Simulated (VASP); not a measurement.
# Mo in VASP: a series of runs

Runs on Mo. Level: PBE. Tasks: electric field gradients.

All numbers are computed with VASP 6.6.1; they aren't measurements. Logs are shortened: lines on timing, memory, paths and dates and some standing lists are left out, and cuts for length are marked.

## Step 1: The cell of the first run

Symmetry: I4/mmm, No. 139, tetragonal system. The conventional cell has a = 3.144 Å, b = 3.144 Å, c = 3.192 Å, α = 90.00°, β = 90.00°, γ = 90.00°. Within 3.6 Å of Mo (site symmetry 4/mmm) lie 14 Mo at 2.74 to 3.19 Å.

## Step 2: Electric field gradients, PBE (z stretched by +1 % at fixed volume)

Input file INCAR:

```
  ALGO = Normal
  EDIFF = 1E-8
  ENCUT = 520
  GGA = PE
  ISIF = 2
  ISMEAR = -1
  LASPH = T
  LCHARG = F
  LEFG = T
  LREAL = F
  LWAVE = F
  NBANDS = 13
  NELM = 80
  PREC = Accurate
  SIGMA = 0.03
```

Input file KPOINTS:

```
k-points
0
Gamma
  16 16 16
```

Input file POSCAR:

```
Mo
1.0
   -1.5721757002      1.5721757002      1.5958171944
    1.5721757002     -1.5721757002      1.5958171944
    1.5721757002      1.5721757002     -1.5958171944
Mo
1
Direct
    0.0000000000      0.0000000000      0.0000000000
```

Potentials or basis: VASP PAW PBE potentials, release 64 (Mo_sv).

Started as:

```
$ cat potpaw_PBE.64/Mo_sv/POTCAR > POTCAR
$ mpirun -np 1 vasp_std > vasp.out
```

OUTCAR:

```text
EDIFF = 1E-8
   ENCUT = 520
   GGA = PE
   ISIF = 2
   ISMEAR = -1
   LASPH = T
   LREAL = F
   NELM = 80
   PREC = Accurate

 ion  position               nearest neighbor table
   1  0.000  0.000  0.000-

  LATTYP: Found a body centered tetragonal cell.
 ALAT       =     3.1443514004
 C/A-ratio  =     1.0150374377

  Lattice vectors:

 A1 = (  -1.5721757002,   1.5721757002,   1.5958171944)
 A2 = (   1.5721757002,  -1.5721757002,   1.5958171944)
 A3 = (   1.5721757002,   1.5721757002,  -1.5958171944)

Analysis of symmetry for initial positions (statically):
=====================================================================
 Subroutine PRICEL returns:
 Original cell was already a primitive cell.

 Routine SETGRP: Setting up the symmetry group for a
 body centered tetragonal supercell.

 Subroutine GETGRP returns: Found 16 space group operations
 (whereof 16 operations were pure point group operations)
 out of a pool of 16 trial point group operations.

The static configuration has the point symmetry D_4h.

Analysis of symmetry for dynamics (positions and initial velocities):
=====================================================================
 Subroutine PRICEL returns:
 Original cell was already a primitive cell.

 Routine SETGRP: Setting up the symmetry group for a
 body centered tetragonal supercell.

 Subroutine GETGRP returns: Found 16 space group operations
 (whereof 16 operations were pure point group operations)
 out of a pool of 16 trial point group operations.

The dynamic configuration has the point symmetry D_4h.

 Subroutine INISYM returns: Found 16 space group operations
 (whereof 16 operations are pure point group operations),
 and found     1 'primitive' translations

----------------------------------------------------------------------------------------

                                     Primitive cell

  volume of cell :      15.7778

  direct lattice vectors                    reciprocal lattice vectors
    -1.572175700  1.572175700  1.595817194     0.000000000  0.318030612  0.313319096
     1.572175700 -1.572175700  1.595817194     0.318030612  0.000000000  0.313319096
     1.572175700  1.572175700 -1.595817194     0.318030612  0.318030612  0.000000000

  length of vectors
     2.736805690  2.736805690  2.736805690     0.446444090  0.446444090  0.449763205

  position of ions in fractional coordinates (direct lattice)
     0.000000000  0.000000000  0.000000000

  ion indices of the primitive-cell ions
   primitive index   ion index
                 1           1

----------------------------------------------------------------------------------------

 KPOINTS: k-points

Automatic generation of k-mesh.
 Grid dimensions read from file:
 generate k-points for:   16   16   16

 Generating k-lattice:

  Cartesian coordinates                     Fractional coordinates (reciprocal lattice)
     0.000000000  0.019876913  0.019582443     0.062500000  0.000000000  0.000000000
     0.019876913  0.000000000  0.019582443     0.000000000  0.062500000  0.000000000
     0.019876913  0.019876913  0.000000000     0.000000000  0.000000000  0.062500000

  Length of vectors
     0.027902756  0.027902756  0.028110200

  Shift w.r.t. Gamma in fractional coordinates (k-lattice)
     0.000000000  0.000000000  0.000000000

 Subroutine IBZKPT returns following result:
 ===========================================

 Found    349 irreducible k-points:

 Following reciprocal coordinates:
            Coordinates               Weight
  0.000000  0.000000  0.000000      1.000000
  0.062500  0.000000  0.000000      8.000000
  0.125000  0.000000  0.000000      8.000000
  0.187500  0.000000  0.000000      8.000000
  0.250000  0.000000  0.000000      8.000000
  0.312500 -0.000000  0.000000      8.000000
[... 16 lines left out ...]
 -0.125000  0.062500  0.000000     16.000000
 -0.062500  0.062500  0.000000      4.000000
 [... further k-points ...]
   k-points           NKPTS =    349   k-points in BZ     NKDIM =    349   number of bands    NBANDS=     13
   number of dos      NEDOS =    301   number of ions     NIONS =      1
   total plane-waves  NPLWV =   8000
   dimension x,y,z NGX =    20 NGY =   20 NGZ =   20
   dimension x,y,z NGXF=    40 NGYF=   40 NGZF=   40
   ions per type =               1
   NGX,Y,Z   is equivalent  to a cutoff of  12.15, 12.15, 12.15 a.u.
   NGXF,Y,Z  is equivalent  to a cutoff of  24.30, 24.30, 24.30 a.u.
 SYSTEM =  unknown system
   PREC   = accura    normal or accurate (medium, high low for compatibility)
   ISTART =      0    job   : 0-new  1-cont  2-samecut
   ICHARG =      2    charge: 1-file 2-atom 10-const
   ISPIN  =      1    spin polarized calculation?
   LNONCOLLINEAR =      F non collinear calculations
   LSORBIT =      F    spin-orbit coupling
   LASPH  =      T    aspherical Exc in radial PAW
   ENCUT  =  520.0 eV  38.22 Ry    6.18 a.u.   5.09  5.09  5.09*2*pi/ulx,y,z
   NELM   =     80;   NELMIN=  2; NELMDL= -5     # of ELM steps
   EDIFF  = 0.1E-07   stopping-criterion for ELM
   LREAL  =      F    real-space projection
   EDIFFG = 0.1E-06   stopping-criterion for IOM
   NSW    =      0    number of steps for IOM
   IBRION =     -1    ionic relax: 0-MD 1-quasi-New 2-CG
   NFREE  =      0    steps in history (QN), initial steepest desc. (CG)
   ISIF   =      2    stress and relaxation
   ISYM   =      2    0-nonsym 1-usesym 2-fastsym
   POTIM  = 0.5000    time-step for ionic-motion
   TEBEG  =    0.0;   TEEND  =   0.0 temperature during run
   PSTRESS=    0.0 pullay stress
   NELECT =      14.0000    total number of electrons
   NUPDOWN=      -1.0000    fix difference up-down
   EMIN   =  10.00;   EMAX   =-10.00  energy-range for DOS
   EFERMI =   0.00;   METHOD = LEGACY
   ISMEAR =    -1;   SIGMA  =   0.03  broadening in eV -4-tet -1-fermi 0-gaus
   EFERMI_NEDOS =   21; number of points for ismear=-14 and -15
   IALGO  =     38    algorithm
   IMIX   =      4    mixing-type and parameters
     AMIX     =   0.40;   BMIX     =  1.00
     AMIX_MAG =   1.60;   BMIX_MAG =  1.00
  volume/ion in A,a.u.               =      15.78       106.47
  Fermi-wavevector in a.u.,A,eV,Ry     =   1.573146  2.972815 33.671547  2.474789
  Thomas-Fermi vector in A             =   2.674474
   LORBIT       =      0    0 simple, 1 ext, 2 COOP (PROOUT), +10 PAW based schemes
   GGA     = PE    functional components
   LHFCALC =     F    Hartree Fock is set to
   AEXX    =    0.0000 exact exchange contribution
   IVDW    =     0    specifies the selected vdW correction
   LEPSILON=     F    determine dielectric tensor
   LRPA    =     F    only Hartree local field effects (RPA)
 non-spin polarized calculation
  energy-cutoff  :      520.00
  volume of cell :       15.78
 maximum number of plane-waves:       436
   NGX = 11   NGY = 11   NGZ = 11

 number of electron      14.0000003 magnetization

 Free energy of the ion-electron system (eV)
  ---------------------------------------------------
  ext. energy  EPLUGINS =         0.00000000
  ---------------------------------------------------
  free energy    TOTEN  =       -10.93839345 eV

  energy without entropy =      -10.93707076  energy(sigma->0) =      -10.93773211

 E-fermi :  12.4458     XC(G=0): -13.3369

 val. band max:       12.4343523149   @ k =  -0.0625   0.1875   0.0625
 cond. band min:      12.4524518864   @ k =  -0.1875   0.1875   0.0000
 fundamental gap:      0.0180995716
 Fermi energy:        12.4457730638

 k-point     1 :       0.0000    0.0000    0.0000
  band No.  band energies     occupation
      1     -48.8280      2.00000
      2     -22.1188      2.00000
      3     -22.1144      2.00000
      4     -22.1144      2.00000
      5       5.2394      2.00000
      6      11.0489      2.00000
      7      11.0489      2.00000
      8      11.2159      2.00000
      9      13.9829      0.00000
     10      14.1987      0.00000
     11      27.0752      0.00000
     12      27.3594      0.00000
     13      27.3594      0.00000

 k-point     2 :       0.0625    0.0000    0.0000
  band No.  band energies     occupation
      1     -48.8186      2.00000
      2     -22.1721      2.00000
      3     -22.1313      2.00000
      4     -22.1168      2.00000
      5       5.4099      2.00000
      6      11.0150      2.00000
      7      11.0355      2.00000
      8      11.3146      2.00000
      9      13.8679      0.00000
     10      14.1727      0.00000
     11      27.2815      0.00000
[... 339 lines left out ...]
 k-point    24 :      -0.0625    0.0625    0.0000
  band No.  band energies     occupation
      1     -48.8184      2.00000
      2     -22.1697      2.00000
      3     -22.1364      2.00000
      4     -22.1153      2.00000
      5       5.4126      2.00000
      6      10.9488      2.00000
      7      11.1946      2.00000
      8      11.2105      2.00000
      9      13.9912      0.00000
     10      14.0567      0.00000
     11      27.3692      0.00000
     12      27.4872      0.00000
     13      27.6905      0.00000

 [... further k-points ...]
[... 5 lines left out ...]
  --------------------------------------------------------------------------------------
  -------------------------------------------------------------------------------------
  Total        0.2187811      0.2187811     -0.2737336      0.0000000     -0.0000000      0.0000000
  in kB       22.2164740     22.2164740    -27.7967131      0.0000000     -0.0000000      0.0000000
  external PRESSURE =       5.5454116 kB  Pullay stress =       0.0000000 kB

 VOLUME and BASIS-vectors are now :
 -----------------------------------------------------------------------------
  energy-cutoff  :      520.00
  volume of cell :       15.78
      direct lattice vectors                 reciprocal lattice vectors
    -1.572175700  1.572175700  1.595817194     0.000000000  0.318030612  0.313319096
     1.572175700 -1.572175700  1.595817194     0.318030612  0.000000000  0.313319096
     1.572175700  1.572175700 -1.595817194     0.318030612  0.318030612  0.000000000

 POSITION                                       TOTAL-FORCE (eV/Angst)
 -----------------------------------------------------------------------------------
      0.00000      0.00000      0.00000         0.000000      0.000000     -0.000000
 -----------------------------------------------------------------------------------
    total drift:                                0.000000     -0.000000      0.000000

  FREE ENERGIE OF THE ION-ELECTRON SYSTEM (eV)
  ---------------------------------------------------
  free  energy   TOTEN  =       -10.9383934464 eV

  energy  without entropy=      -10.9370707647  energy(sigma->0) =      -10.93773211

 Electric field gradients (V/A^2)
---------------------------------------------------------------------
 ion       V_xx      V_yy      V_zz      V_xy      V_xz      V_yz
---------------------------------------------------------------------
   1      -3.985    -3.985     7.969    -0.000    -0.000    -0.000
---------------------------------------------------------------------

 Electric field gradients after diagonalization (V/A^2)
 (convention: |V_zz| > |V_xx| > |V_yy|)
----------------------------------------------------------------------
 ion       V_xx      V_yy      V_zz     asymmetry (V_yy - V_xx)/ V_zz
----------------------------------------------------------------------
   1      -3.985    -3.984     7.969       0.000
----------------------------------------------------------------------

           NMR quadrupolar parameters

 Cq : quadrupolar parameter    Cq=e*Q*V_zz/h
 eta: asymmetry parameters     (V_yy - V_xx)/ V_zz
 Q  : nuclear electric quadrupole moment in mb (millibarn)
----------------------------------------------------------------------
 ion       Cq(MHz)       eta       Q (mb)
----------------------------------------------------------------------
   1       0.019       0.000       1.000
----------------------------------------------------------------------
```

Wall time 1.8 min (1 thread of Intel Xeon 8259CL, shared host); peak memory 0.18 GiB.

Results:

```yaml
Free_energy: -10.9384 eV
Pressure: 0.6 GPa
Band_gap_on_the_k_mesh: zero (bands 7 and 8 overlap by 5.14 eV)
Largest_electric_field_gradient_by_atom: Mo +8.0 V/Å²
```

Electric field gradients, principal values (V/Å²):
| atom | least | middle | greatest (by size) |
| --- | --- | --- | --- |
| 1 Mo | -3.984 | -3.985 | 7.969 |

Caveat: without QUAD_EFG the Cq values of the log hold for a quadrupole moment of 1 mb, not for the nuclei.

(Continued in part 2 of 2.)
